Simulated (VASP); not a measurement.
# CdSe (zincblende type) (F-43m) in VASP: further runs

The runs below take CdSe (zincblende type) through single point, with LDA.

Program: VASP 6.6.1. These are calculated values, not measurements. Logs are shortened: lines on timing, memory, paths and dates and some standing lists are left out, and cuts for length are marked.

## (1) The cell of the first run

The structure is cubic, space group F-43m (No. 216). The conventional cell has a = 5.068 Å, b = 5.068 Å, c = 5.068 Å, α = 90.00°, β = 90.00°, γ = 90.00°. Cd (site symmetry -43m) has 4 Se at 2.19 Å within 2.9 Å. Within 2.9 Å of Se (site symmetry -43m) lie 4 Cd at 2.19 Å.

## (2) Single point, LDA (16.27 Å³/atom)

INCAR

```
SYSTEM = CdSe
  ALGO = Normal
  EDIFF = 1E-6
  ENCUT = 500
  GGA = CA
  GGA_COMPAT = .False.
  ISIF = 2
  ISMEAR = -1
  LASPH = .True.
  LCHARG = .False.
  LREAL = .False.
  LWAVE = .False.
  NBANDS = 16
  NELM = 120
  PREC = Accurate
  SIGMA = 0.05
```

KPOINTS

```
k-points
0
Gamma
  12 12 12
  0 0 0
```

POSCAR

```
CdSe
1.0
    0.0000000000      2.5339933858      2.5339933858
    2.5339933858      0.0000000000      2.5339933858
    2.5339933858      2.5339933858      0.0000000000
Cd Se
1 1
Direct
    0.0000000000      0.0000000000      0.0000000000
    0.2500000000      0.2500000000      0.2500000000
```

Potentials or basis: VASP PAW LDA potentials, release 64 (Cd, Se).

The run is started by

```console
cat potpaw_LDA.64/Cd/POTCAR potpaw_LDA.64/Se/POTCAR > POTCAR
mpirun -np 1 vasp_std > vasp.out
```

OUTCAR:

```text
SYSTEM = CdSe
   EDIFF = 1E-6
   ENCUT = 500
   GGA = CA
   ISIF = 2
   ISMEAR = -1
   LASPH = .True.
   LREAL = .False.
   NELM = 120
   PREC = Accurate

 ion  position               nearest neighbor table
   1  0.000  0.000  0.000-   2 2.19   2 2.19   2 2.19   2 2.19
   2  0.250  0.250  0.250-   1 2.19   1 2.19   1 2.19   1 2.19

  LATTYP: Found a face centered cubic cell.
 ALAT       =     5.0679867716

  Lattice vectors:

 A1 = (   0.0000000000,   2.5339933858,   2.5339933858)
 A2 = (   2.5339933858,   0.0000000000,   2.5339933858)
 A3 = (   2.5339933858,   2.5339933858,   0.0000000000)

Analysis of symmetry for initial positions (statically):
=====================================================================
 Subroutine PRICEL returns:
 Original cell was already a primitive cell.

 Routine SETGRP: Setting up the symmetry group for a
 face centered cubic supercell.

 Subroutine GETGRP returns: Found 24 space group operations
 (whereof 24 operations were pure point group operations)
 out of a pool of 48 trial point group operations.

The static configuration has the point symmetry T_d .

Analysis of symmetry for dynamics (positions and initial velocities):
=====================================================================
 Subroutine PRICEL returns:
 Original cell was already a primitive cell.

 Routine SETGRP: Setting up the symmetry group for a
 face centered cubic supercell.

 Subroutine GETGRP returns: Found 24 space group operations
 (whereof 24 operations were pure point group operations)
 out of a pool of 48 trial point group operations.

The dynamic configuration has the point symmetry T_d .

 Subroutine INISYM returns: Found 24 space group operations
 (whereof 24 operations are pure point group operations),
 and found     1 'primitive' translations

----------------------------------------------------------------------------------------

                                     Primitive cell

  volume of cell :      32.5422

  direct lattice vectors                    reciprocal lattice vectors
     0.000000000  2.533993386  2.533993386    -0.197317011  0.197317011  0.197317011
     2.533993386  0.000000000  2.533993386     0.197317011 -0.197317011  0.197317011
     2.533993386  2.533993386  0.000000000     0.197317011  0.197317011 -0.197317011

  length of vectors
     3.583607813  3.583607813  3.583607813     0.341763088  0.341763088  0.341763088

  position of ions in fractional coordinates (direct lattice)
     0.000000000  0.000000000  0.000000000
     0.250000000  0.250000000  0.250000000

  ion indices of the primitive-cell ions
   primitive index   ion index
                 1           1
                 2           2

----------------------------------------------------------------------------------------

 KPOINTS: k-points

Automatic generation of k-mesh.
 Grid dimensions read from file:
 generate k-points for:   12   12   12

 Generating k-lattice:

  Cartesian coordinates                     Fractional coordinates (reciprocal lattice)
    -0.016443084  0.016443084  0.016443084     0.083333333  0.000000000  0.000000000
     0.016443084 -0.016443084  0.016443084     0.000000000  0.083333333  0.000000000
     0.016443084  0.016443084 -0.016443084     0.000000000  0.000000000  0.083333333

  Length of vectors
     0.028480257  0.028480257  0.028480257

  Shift w.r.t. Gamma in fractional coordinates (k-lattice)
     0.000000000  0.000000000  0.000000000

 Subroutine IBZKPT returns following result:
 ===========================================

 Found     72 irreducible k-points:

 Following reciprocal coordinates:
            Coordinates               Weight
  0.000000  0.000000  0.000000      1.000000
  0.083333  0.000000  0.000000      8.000000
  0.166667  0.000000  0.000000      8.000000
  0.250000  0.000000  0.000000      8.000000
  0.333333  0.000000  0.000000      8.000000
  0.416667  0.000000  0.000000      8.000000
[... 16 lines left out ...]
  0.500000  0.166667  0.000000     24.000000
 -0.416667  0.166667  0.000000     24.000000
 [... further k-points ...]
   k-points           NKPTS =     72   k-points in BZ     NKDIM =     72   number of bands    NBANDS=     16
   number of dos      NEDOS =    301   number of ions     NIONS =      2
   total plane-waves  NPLWV =  21952
   dimension x,y,z NGX =    28 NGY =   28 NGZ =   28
   dimension x,y,z NGXF=    56 NGYF=   56 NGZF=   56
   ions per type =               1   1
   NGX,Y,Z   is equivalent  to a cutoff of  12.99, 12.99, 12.99 a.u.
   NGXF,Y,Z  is equivalent  to a cutoff of  25.98, 25.98, 25.98 a.u.
 SYSTEM =  CdSe
   PREC   = accura    normal or accurate (medium, high low for compatibility)
   ISTART =      0    job   : 0-new  1-cont  2-samecut
   ICHARG =      2    charge: 1-file 2-atom 10-const
   ISPIN  =      1    spin polarized calculation?
   LNONCOLLINEAR =      F non collinear calculations
   LSORBIT =      F    spin-orbit coupling
   LASPH  =      T    aspherical Exc in radial PAW
   ENCUT  =  500.0 eV  36.75 Ry    6.06 a.u.   6.53  6.53  6.53*2*pi/ulx,y,z
   NELM   =    120;   NELMIN=  2; NELMDL= -5     # of ELM steps
   EDIFF  = 0.1E-05   stopping-criterion for ELM
   LREAL  =      F    real-space projection
   EDIFFG = 0.1E-04   stopping-criterion for IOM
   NSW    =      0    number of steps for IOM
   IBRION =     -1    ionic relax: 0-MD 1-quasi-New 2-CG
   NFREE  =      0    steps in history (QN), initial steepest desc. (CG)
   ISIF   =      2    stress and relaxation
   ISYM   =      2    0-nonsym 1-usesym 2-fastsym
   POTIM  = 0.5000    time-step for ionic-motion
   TEBEG  =    0.0;   TEEND  =   0.0 temperature during run
   PSTRESS=    0.0 pullay stress
   NELECT =      18.0000    total number of electrons
   NUPDOWN=      -1.0000    fix difference up-down
   EMIN   =  10.00;   EMAX   =-10.00  energy-range for DOS
   EFERMI =   0.00;   METHOD = LEGACY
   ISMEAR =    -1;   SIGMA  =   0.05  broadening in eV -4-tet -1-fermi 0-gaus
   EFERMI_NEDOS =   21; number of points for ismear=-14 and -15
   IALGO  =     38    algorithm
   IMIX   =      4    mixing-type and parameters
     AMIX     =   0.40;   BMIX     =  1.00
     AMIX_MAG =   1.60;   BMIX_MAG =  1.00
  volume/ion in A,a.u.               =      16.27       109.80
  Fermi-wavevector in a.u.,A,eV,Ry     =   1.343848  2.539505 24.571139  1.805928
  Thomas-Fermi vector in A             =   2.471889
   LORBIT       =      0    0 simple, 1 ext, 2 COOP (PROOUT), +10 PAW based schemes
   GGA     = CA    functional components
   LHFCALC =     F    Hartree Fock is set to
   AEXX    =    0.0000 exact exchange contribution
   IVDW    =     0    specifies the selected vdW correction
   LEPSILON=     F    determine dielectric tensor
   LRPA    =     F    only Hartree local field effects (RPA)
 non-spin polarized calculation
  energy-cutoff  :      500.00
  volume of cell :       32.54
 maximum number of plane-waves:       869
 NGX is ok and might be reduce to    28

 number of electron      17.9999999 magnetization

 Free energy of the ion-electron system (eV)
  ---------------------------------------------------
  ext. energy  EPLUGINS =         0.00000000
  ---------------------------------------------------
  free energy    TOTEN  =        -2.47211262 eV

  energy without entropy =       -2.47211260  energy(sigma->0) =       -2.47211261

 E-fermi :   8.0062     XC(G=0): -11.9469

 val. band max:        7.3656681972   @ k =   0.0000   0.0000   0.0000
 cond. band min:       8.5818633339   @ k =   0.0000   0.0000   0.0000
 fundamental gap:      1.2161951367
 Fermi energy:         8.0061823749

 k-point     1 :       0.0000    0.0000    0.0000
  band No.  band energies     occupation
      1     -10.3043      2.00000
      2      -4.5973      2.00000
      3      -4.5973      2.00000
      4      -4.5973      2.00000
      5      -3.2946      2.00000
      6      -3.2946      2.00000
[... 8 lines left out ...]
     15      19.5508      0.00000
     16      19.5508      0.00000

 k-point     2 :       0.0833    0.0000    0.0000
  band No.  band energies     occupation
      1     -10.2342      2.00000
      2      -4.5824      2.00000
      3      -4.5706      2.00000
      4      -4.5706      2.00000
      5      -3.2996      2.00000
      6      -3.2996      2.00000
[... 8 lines left out ...]
     15      18.3749      0.00000
     16      18.5635      0.00000

 k-point     3 :       0.1667    0.0000    0.0000
  band No.  band energies     occupation
      1     -10.0400      2.00000
      2      -4.5119      2.00000
      3      -4.5009      2.00000
      4      -4.5009      2.00000
      5      -3.3066      2.00000
      6      -3.3066      2.00000
[... 8 lines left out ...]
     15      17.6444      0.00000
     16      18.2018      0.00000

 k-point     4 :       0.2500    0.0000    0.0000
  band No.  band energies     occupation
      1      -9.7699      2.00000
      2      -4.4162      2.00000
      3      -4.4162      2.00000
      4      -4.3158      2.00000
      5      -3.2978      2.00000
      6      -3.2978      2.00000
[... 8 lines left out ...]
     15      17.6953      0.00000
     16      17.9299      0.00000
[... 324 lines left out ...]
 k-point    22 :       0.4167    0.1667    0.0000
  band No.  band energies     occupation
      1      -9.2832      2.00000
      2      -4.3342      2.00000
      3      -4.1597      2.00000
      4      -3.8235      2.00000
      5      -3.1647      2.00000
      6      -3.0777      2.00000
[... 8 lines left out ...]
     15      20.7926      0.00000
     16      20.8156      0.00000

 k-point    23 :       0.5000    0.1667    0.0000
  band No.  band energies     occupation
      1      -9.1510      2.00000
      2      -4.2989      2.00000
      3      -4.1426      2.00000
      4      -3.5390      2.00000
      5      -3.1790      2.00000
      6      -2.4848      2.00000
[... 8 lines left out ...]
     15      21.0943      0.00000
     16      21.1721      0.00000

 k-point    24 :      -0.4167    0.1667    0.0000
  band No.  band energies     occupation
      1      -9.1346      2.00000
      2      -4.2865      2.00000
      3      -4.1568      2.00000
      4      -3.4205      2.00000
      5      -3.2387      2.00000
      6      -2.2726      2.00000
[... 8 lines left out ...]
     15      19.6469      0.00000
     16      20.5872      0.00000

 [... further k-points ...]

------------------------ aborting loop because EDIFF is reached ----------------------------------------

  FORCE on cell =-STRESS in cart. coord.  units (eV):
  Direction    XX          YY          ZZ          XY          YZ          ZX
  --------------------------------------------------------------------------------------
  -------------------------------------------------------------------------------------
  Total       20.6171959     20.6171959     20.6171959      0.0000000      0.0000000      0.0000000
  in kB     1015.0647655   1015.0647655   1015.0647655      0.0000000      0.0000000      0.0000000
  external PRESSURE =    1015.0647655 kB  Pullay stress =       0.0000000 kB

 VOLUME and BASIS-vectors are now :
 -----------------------------------------------------------------------------
  energy-cutoff  :      500.00
  volume of cell :       32.54
      direct lattice vectors                 reciprocal lattice vectors
     0.000000000  2.533993386  2.533993386    -0.197317011  0.197317011  0.197317011
     2.533993386  0.000000000  2.533993386     0.197317011 -0.197317011  0.197317011
     2.533993386  2.533993386  0.000000000     0.197317011  0.197317011 -0.197317011

 POSITION                                       TOTAL-FORCE (eV/Angst)
 -----------------------------------------------------------------------------------
      0.00000      0.00000      0.00000        -0.000000      0.000000     -0.000000
      1.26700      1.26700      1.26700         0.000000     -0.000000      0.000000
 -----------------------------------------------------------------------------------
    total drift:                                0.000000      0.000000      0.000000

  FREE ENERGIE OF THE ION-ELECTRON SYSTEM (eV)
  ---------------------------------------------------
  free  energy   TOTEN  =        -2.4721126201 eV

  energy  without entropy=       -2.4721126040  energy(sigma->0) =       -2.47211261
```

Wall time 29 s (1 thread of Intel Xeon 8481C, shared host); peak memory 0.17 GiB.

What came out:

```
Free energy            : -2.4721 eV
Pressure               : 101.5 GPa
Band gap on the k mesh : 1.22 eV
```

Caveat: the cell stands under pressure. A k mesh can miss the band edges.

## (3) Single point, LDA (14.10 Å³/atom)

This run uses another cell than the first one, of 14.10 Å³/atom.

INCAR

```
SYSTEM = CdSe
  PREC = Accurate
  ENCUT = 500
  EDIFF = 1E-6
  ISMEAR = -1
  SIGMA = 0.05
  LREAL = .False.
  LASPH = .True.
  NELM = 120
  ALGO = Normal
  ISIF = 2
  LWAVE = .False.
  LCHARG = .False.
  NBANDS = 16
  GGA_COMPAT = .False.
```

KPOINTS

```
Automatic mesh
0
Gamma
  12 12 12
  0 0 0
```

POSCAR

```
CdSe
1.0
    0.0000000000      2.4159587120      2.4159587120
    2.4159587120      0.0000000000      2.4159587120
    2.4159587120      2.4159587120      0.0000000000
Cd Se
1 1
Direct
    0.0000000000      0.0000000000      0.0000000000
    0.2500000000      0.2500000000      0.2500000000
```

Potentials or basis: VASP PAW LDA potentials, release 64 (Cd, Se).

The run is started by

```console
cat potpaw_LDA.64/Cd/POTCAR potpaw_LDA.64/Se/POTCAR > POTCAR
mpirun -np 1 vasp_std > vasp.out
```

It took 26 s on 1 thread of Intel Xeon 8481C, shared host; peak memory 0.16 GiB.

The run converged. Its results:

```
Free energy            : 1.2442 eV
Pressure               : 181.0 GPa
Band gap on the k mesh : 1.01 eV (least direct gap 1.22 eV)
```

Levels at points of the mesh, in eV from the valence-band top:
```csv
k point,band 5,band 6,band 7,band 8,band 9,band 10,band 11,band 12,band 13,band 14
"(0.00, 0.00, 0.00)",-12.17,-12.17,0.00,0.00,0.00,1.22,4.69,4.69,4.69,11.13
"(0.50, 0.00, 0.00)",-12.02,-11.40,-10.49,-2.51,-2.51,2.13,5.47,5.47,7.41,13.08
"(0.50, 0.50, 0.00)",-11.85,-10.93,-8.53,-5.87,-5.87,1.01,2.42,12.41,13.59,14.14
```

Caveat: the cell stands under pressure.
